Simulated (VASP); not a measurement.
# InC2 (Pa-3) in VASP: a series of runs, part 2 of 2

VASP 6.6.1. The steps go on from the part before.

**4. Relaxation of cell and atoms, PBE**

This run uses another cell than the first one, of 11.13 Å³/atom.

Contents of INCAR:

```
SYSTEM = InC2
ALGO = Normal
EDIFF = 1E-7
EDIFFG = -0.04
ENCUT = 600
GGA = PE
IBRION = 2
ISIF = 3
ISMEAR = 0
LASPH = .TRUE.
LCHARG = .FALSE.
LREAL = .FALSE.
LWAVE = .FALSE.
NELM = 80
NSW = 90
PREC = Accurate
SIGMA = 0.1
```

Contents of KPOINTS:

```
k-points
0
G
  4 4 4
  0 0 0
```

Contents of POSCAR:

```
InC2
1.0
    5.1120217100      0.0000000000      0.0000000000
    0.0000000000      5.1120217100      0.0000000000
    0.0000000000      0.0000000000      5.1120217100
In C
4 8
Direct
    0.0000000000      0.0000000000      0.0000000000
    0.5000000000      0.0000000000      0.5000000000
    0.5000000000      0.5000000000      0.0000000000
    0.0000000000      0.5000000000      0.5000000000
    0.6190059900      0.8809940100      0.1190059900
    0.8809940100      0.1190059900      0.6190059900
    0.1190059900      0.6190059900      0.8809940100
    0.3809940100      0.3809940100      0.3809940100
    0.6190059900      0.6190059900      0.6190059900
    0.8809940100      0.3809940100      0.1190059900
    0.1190059900      0.8809940100      0.3809940100
    0.3809940100      0.1190059900      0.8809940100
```

Potentials or basis: VASP PAW PBE potentials, release 64 (In_d, C).

Command:

```
> cat potpaw_PBE.64/In_d/POTCAR potpaw_PBE.64/C/POTCAR > POTCAR
> mpirun -np 1 vasp_std > vasp.out
```

OUTCAR:

```text
SYSTEM = InC2
   EDIFF = 1E-7
   EDIFFG = -0.04
   ENCUT = 600
   GGA = PE
   IBRION = 2
   ISIF = 3
   ISMEAR = 0
   LASPH = .TRUE.
   LREAL = .FALSE.
   NELM = 80
   NSW = 90
   PREC = Accurate

 ion  position               nearest neighbor table
   1  0.000  0.000  0.000-   5 2.13   6 2.13   7 2.13  10 2.13  11 2.13  12 2.13   2 3.61   3 3.61
                             4 3.61   2 3.61   4 3.61   3 3.61   4 3.61   4 3.61   2 3.61   3 3.61
   2  0.500  0.000  0.500-   5 2.13   6 2.13   8 2.13   9 2.13  11 2.13  12 2.13   1 3.61   3 3.61
                             4 3.61   1 3.61   3 3.61   3 3.61   4 3.61   3 3.61   1 3.61   4 3.61
   3  0.500  0.500  0.000-   5 2.13   7 2.13   8 2.13   9 2.13  10 2.13  12 2.13   1 3.61   2 3.61
                             4 3.61   2 3.61   4 3.61   1 3.61   2 3.61   2 3.61   1 3.61   4 3.61
   4  0.000  0.500  0.500-   6 2.13   7 2.13   8 2.13   9 2.13  10 2.13  11 2.13   1 3.61   2 3.61
                             3 3.61   1 3.61   3 3.61   1 3.61   2 3.61   1 3.61   2 3.61   3 3.61
   5  0.619  0.881  0.119-   1 2.13   2 2.13   3 2.13
   6  0.881  0.119  0.619-   1 2.13   2 2.13   4 2.13
   7  0.119  0.619  0.881-   1 2.13   3 2.13   4 2.13
   8  0.381  0.381  0.381-   2 2.13   3 2.13   4 2.13
   9  0.619  0.619  0.619-   2 2.13   3 2.13   4 2.13
  10  0.881  0.381  0.119-   1 2.13   3 2.13   4 2.13
  11  0.119  0.881  0.381-   1 2.13   2 2.13   4 2.13
  12  0.381  0.119  0.881-   1 2.13   2 2.13   3 2.13

  LATTYP: Found a simple cubic cell.
 ALAT       =     5.1120217100

  Lattice vectors:

 A1 = (   5.1120217100,   0.0000000000,   0.0000000000)
 A2 = (   0.0000000000,   5.1120217100,   0.0000000000)
 A3 = (   0.0000000000,   0.0000000000,   5.1120217100)

Analysis of symmetry for initial positions (statically):
=====================================================================
 Subroutine PRICEL returns:
 Original cell was already a primitive cell.

 Routine SETGRP: Setting up the symmetry group for a
 simple cubic supercell.

 Subroutine GETGRP returns: Found 24 space group operations
 (whereof  6 operations were pure point group operations)
 out of a pool of 48 trial point group operations.

The static configuration has the point symmetry S_6 .
[... 160 lines left out ...]

--------------------------------------- Ionic step        1  -------------------------------------------

 number of electron      83.9999969 magnetization

 Free energy of the ion-electron system (eV)
  ---------------------------------------------------
  ext. energy  EPLUGINS =         0.00000000
  ---------------------------------------------------
  free energy    TOTEN  =       -50.90531393 eV

  energy without entropy =      -50.86684945  energy(sigma->0) =      -50.88608169

------------------------ aborting loop because EDIFF is reached ----------------------------------------

  FORCE on cell =-STRESS in cart. coord.  units (eV):
  Direction    XX          YY          ZZ          XY          YZ          ZX
  --------------------------------------------------------------------------------------
  -------------------------------------------------------------------------------------
  Total       22.6906992     22.6906992     22.6906992      0.0000000     -0.0000000     -0.0000000
  in kB      272.1324881    272.1324881    272.1324881      0.0000000     -0.0000000     -0.0000000
  external PRESSURE =     272.1324881 kB  Pullay stress =       0.0000000 kB
[... 119 lines left out ...]
  FREE ENERGIE OF THE ION-ELECTRON SYSTEM (eV)
  ---------------------------------------------------
  free  energy   TOTEN  =       -58.2413966288 eV

  energy  without entropy=      -58.2188285798  energy(sigma->0) =      -58.23011260

 E-fermi :   4.4729     XC(G=0):  -9.8291

 val. band max:        4.4446895140   @ k =   0.5000   0.2500   0.2500
 cond. band min:       4.5292890569   @ k =   0.5000   0.0000   0.0000
 fundamental gap:      0.0845995429
 Fermi energy:         4.4729383775

 k-point     1 :       0.0000    0.0000    0.0000
  band No.  band energies     occupation
      1     -10.2407      2.00000
      2     -10.2407      2.00000
      3     -10.2407      2.00000
      4      -9.7398      2.00000
      5      -9.6954      2.00000
      6      -9.6954      2.00000
[... 572 lines left out ...]
     49       6.8086      0.00000
     50       6.8086      0.00000

[... ionic steps 4 to 16 ...]

--------------------------------------- Ionic step       17  -------------------------------------------

 number of electron      84.0000069 magnetization

------------------------ aborting loop because EDIFF is reached ----------------------------------------
[... 87 lines left out ...]
--------------------------------------- Ionic step       19  -------------------------------------------

 number of electron      84.0000069 magnetization

 Free energy of the ion-electron system (eV)
  ---------------------------------------------------
  ext. energy  EPLUGINS =         0.00000000
  ---------------------------------------------------
  free energy    TOTEN  =       -70.62981912 eV

  energy without entropy =      -70.60591070  energy(sigma->0) =      -70.61786491

 E-fermi :   6.0214     XC(G=0): -10.5005

 val. band max:        5.9120399490   @ k =   0.5000   0.0000   0.0000
 cond. band min:       6.0246232228   @ k =   0.5000   0.2500   0.2500
 fundamental gap:      0.1125832738
 Fermi energy:         6.0214140088

 k-point     1 :       0.0000    0.0000    0.0000
  band No.  band energies     occupation
      1      -9.2104      2.00000
      2      -9.2104      2.00000
      3      -9.2104      2.00000
      4      -8.9611      2.00000
      5      -8.3045      2.00000
      6      -8.3045      2.00000
[... 611 lines left out ...]
  FREE ENERGIE OF THE ION-ELECTRON SYSTEM (eV)
  ---------------------------------------------------
  free  energy   TOTEN  =       -70.6298191157 eV

  energy  without entropy=      -70.6059107007  energy(sigma->0) =      -70.61786491

 reached required accuracy - stopping structural energy minimisation
```

CONTCAR:

```text
InC2
   1.00000000000000
     5.5592411830644721    0.0000000000000000   -0.0000000000000000
     0.0000000000000000    5.5592411830644721   -0.0000000000000000
     0.0000000000000000   -0.0000000000000000    5.5592411830644721
  In              C
     4     8
Direct
     0.0000000000000000    0.0000000000000000    0.0000000000000000
     0.5000000000000000    0.0000000000000000    0.5000000000000000
     0.5000000000000000    0.5000000000000000    0.0000000000000000
     0.0000000000000000    0.5000000000000000    0.5000000000000000
     0.5669601568479159    0.9330398431520841    0.0669601568479158
     0.9330398431520841    0.0669601568479158    0.5669601568479158
     0.0669601568479158    0.5669601568479159    0.9330398431520841
     0.4330398431520843    0.4330398431520843    0.4330398431520843
     0.5669601568479159    0.5669601568479159    0.5669601568479159
     0.9330398431520841    0.4330398431520843    0.0669601568479158
     0.0669601568479158    0.9330398431520841    0.4330398431520843
     0.4330398431520843    0.0669601568479158    0.9330398431520841

  0.00000000E+00  0.00000000E+00  0.00000000E+00
  0.00000000E+00  0.00000000E+00  0.00000000E+00
  0.00000000E+00  0.00000000E+00  0.00000000E+00
  0.00000000E+00  0.00000000E+00  0.00000000E+00
  0.00000000E+00  0.00000000E+00  0.00000000E+00
  0.00000000E+00  0.00000000E+00  0.00000000E+00
  0.00000000E+00  0.00000000E+00  0.00000000E+00
  0.00000000E+00  0.00000000E+00  0.00000000E+00
  0.00000000E+00  0.00000000E+00  0.00000000E+00
  0.00000000E+00  0.00000000E+00  0.00000000E+00
  0.00000000E+00  0.00000000E+00  0.00000000E+00
  0.00000000E+00  0.00000000E+00  0.00000000E+00
```

It took 15 min on 1 thread of Intel Xeon 6975P-C (Granite Rapids), shared host; peak memory 0.3 GiB.

What came out:

| Property | Result |
| --- | --- |
| Free energy | -70.6298 eV |
| Relaxed volume | 14.32 Å³/atom |
| Relaxed cell | a = 5.559 Å, b = 5.559 Å, c = 5.559 Å, α = 90.00°, β = 90.00°, γ = 90.00° |
| Space group after relaxing (to 0.1 Å) | Pa-3 (No. 205) |
| Pressure after relaxing | 0.0 GPa |
| Band gap on the k mesh | zero (bands 42 and 43 overlap by 2.27 eV) |

Forces in eV/Å, atoms in the order of the input:
```
In   0.000  0.000  0.000
In   0.000  0.000  0.000
In   0.000  0.000  0.000
In   0.000  0.000  0.000
C    0.002 -0.002  0.002
C   -0.002  0.002  0.002
C    0.002  0.002 -0.002
C   -0.002 -0.002 -0.002
C    0.002  0.002  0.002
C   -0.002 -0.002  0.002
C    0.002 -0.002 -0.002
C   -0.002  0.002 -0.002
```

Final structure:
```yaml
crystal:
  lattice:
    - [5.55924, 0.00000, 0.00000]
    - [0.00000, 5.55924, 0.00000]
    - [0.00000, 0.00000, 5.55924]
  atoms:
    - { symbol: In, position: [0.00000, 0.00000, 0.00000] }
    - { symbol: In, position: [0.50000, 0.00000, 0.50000] }
    - { symbol: In, position: [0.50000, 0.50000, 0.00000] }
    - { symbol: In, position: [0.00000, 0.50000, 0.50000] }
    - { symbol: C, position: [0.56696, 0.93304, 0.06696] }
    - { symbol: C, position: [0.93304, 0.06696, 0.56696] }
    - { symbol: C, position: [0.06696, 0.56696, 0.93304] }
    - { symbol: C, position: [0.43304, 0.43304, 0.43304] }
    - { symbol: C, position: [0.56696, 0.56696, 0.56696] }
    - { symbol: C, position: [0.93304, 0.43304, 0.06696] }
    - { symbol: C, position: [0.06696, 0.93304, 0.43304] }
    - { symbol: C, position: [0.43304, 0.06696, 0.93304] }
```

Caveat: the volume moved by over 15 % at a fixed basis, so the end points are rough; spin-orbit coupling is left out, which moves the levels of the heavy elements.

**5. The runs side by side**

| task | cell | cutoff (eV) | gap on the mesh (eV) | pressure (GPa) | largest force (eV/Å) |
| --- | --- | --- | --- | --- | --- |
| single point | a = 5.557 Å, 12 atoms, atomic positions A | 520 | none | 0.2 | 0.09 |
| single point | a = 5.112 Å, 12 atoms, atomic positions B | 520 | none | 27.3 | 3.78 |
| relaxation of cell and atoms | relaxed from a = 5.112 Å, 12 atoms, atomic positions B | 600 | none | 0.0 | - |

Alike in all rows: level PBE; potentials or basis VASP PAW PBE potentials, release 64 (In_d, C); no spin polarisation; k mesh 4 × 4 × 4; smearing gaussian 0.1 eV.

Caveats: spin-orbit coupling is left out, which moves the levels of the heavy elements; the cell stands under pressure (at least some runs); forces of over 1 eV/Å act on the atoms, so gaps and moduli don't describe the material at rest (at least some runs); the volume moved by over 15 % at a fixed basis, so the end points are rough (at least some runs).

Total energies depend on the potentials used, so only differences within one code and one set of settings carry meaning.

The gap in the log of VASP goes by the Fermi energy; the results here count the filled bands.